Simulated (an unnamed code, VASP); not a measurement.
**Na2Hg: VASP beside the unnamed code**

INCAR

```
SYSTEM = Na2Hg
  ALGO = Normal
  EDIFF = 1E-6
  EDIFFG = -0.04
  ENCUT = 600
  GGA = PE
  IBRION = 2
  ISIF = 3
  ISMEAR = 0
  LASPH = .True.
  LCHARG = .False.
  LREAL = .False.
  LWAVE = .False.
  NELM = 60
  NSW = 90
  PREC = Accurate
  SIGMA = 0.1
```

The input KPOINTS:

```
k-points
0
Gamma
  6 6 6
  0 0 0
```

File POSCAR:

```
Na2Hg
1.0
    0.0000000000      3.1928580552      3.1928580552
    3.1928580552      0.0000000000      3.1928580552
    3.1928580552      3.1928580552      0.0000000000
Na Hg
2 1
Direct
    0.2500000000      0.2500000000      0.2500000000
    0.7500000000      0.7500000000      0.7500000000
    0.0000000000      0.0000000000      0.0000000000
```

Input for the unnamed code:

```yaml
crystal:
  lattice:
    - [0.0, 3.1928580552, 3.1928580552]
    - [3.1928580552, 0.0, 3.1928580552]
    - [3.1928580552, 3.1928580552, 0.0]
  atoms:
    - { symbol: Na, position: [0.25, 0.25, 0.25] }
    - { symbol: Na, position: [0.75, 0.75, 0.75] }
    - { symbol: Hg, position: [0.0, 0.0, 0.0] }
basis:
  ecutwfc: 420
kpoints:
  mp_grid: { grid: [6, 6, 6] }
hamiltonian:
  xc: pbe
scf:
  occupations: { method: gaussian, width: 0.1 }
  lower_state_search: "off"
output:
  forces: true
  stress: true
  eigenvalues: true
relax:
  adjacent_minimum: "off"
  f_tol: 0.04
  max_steps: 70
  cell: { stress_tol: 0.4 }
```

Alike in both runs: task relaxation of cell and atoms; functional PBE; k mesh 6 × 6 × 6; occupations gaussian, width 0.1 eV; no spin polarisation.

```csv
,VASP,unnamed code
version,VASP 6.6.1,unnamed code
potentials or method,"VASP PAW PBE potentials, release 64 (Na_pv, Hg), cutoff 600 eV","scalar-relativistic, plane waves, PAW"
valence electrons in the cell,26,38
```

|  | VASP | unnamed code | unnamed code less VASP |
| --- | --- | --- | --- |
| gap on the k mesh at the Fermi level, each at its own relaxed structure (eV) | none | none | - |
| relaxed volume (Å³/atom) | 33.85 | 33.64 | -0.206 |
| relaxed length of the cell vector where the two differ most in proportion (Å) | 5.237 | 5.226 | -0.0106 |

A gap of «none» marks a metal or a gap that the smearing closes. VASP's potentials hold 26 valence electrons a cell and the unnamed code's 38, so a difference there can come from the potentials and not from the codes.

Spin-orbit coupling is off throughout. Noted on VASP's run: the volume moved by over 15 %.

Cost of the runs:

- unnamed code: 16 s of wall time on 1 thread of an Arm Neoverse V1, started by `dft run input.yaml --threads 1 --pin off --max-ram 2560MiB --backend cpu --events-out ev --progress --plain --runs-dir out`.

Each run was timed once on a shared host, so it is rough. The unnamed code's time covers its whole relaxation, of 8 steps. The unnamed code was a development build.
